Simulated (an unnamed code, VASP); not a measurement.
MgO: VASP beside the unnamed code

```
Mg O
1.0
     0.00000    2.10550    2.10550
     2.10550    0.00000    2.10550
     2.10550    2.10550    0.00000
Mg O
1 1
Direct
  0.00000 0.00000 0.00000
  0.50000 0.50000 0.50000
```

Alike in both runs: task single point; functional PBE; k mesh 8 × 8 × 8; occupations fermi-dirac, width 0.01 eV; no spin polarisation.

|  | VASP | unnamed code |
| --- | --- | --- |
| version | VASP 6.6.1 | unnamed code |
| potentials or method | VASP PAW PBE potentials, release 64 (Mg_sv, O) | PAW, plane waves, scalar-relativistic |
| plane-wave cutoff (eV) | 840 | 420 |
| valence electrons in the cell | 16 | 16 |

VASP gave:

| Quantity | Value |
| --- | --- |
| pressure (GPa) | 4.9 |

Estimate the unnamed code's values.

pressure (GPa): 4.8.

The functional is the same, so the differences come from potentials, cutoffs and numerics.
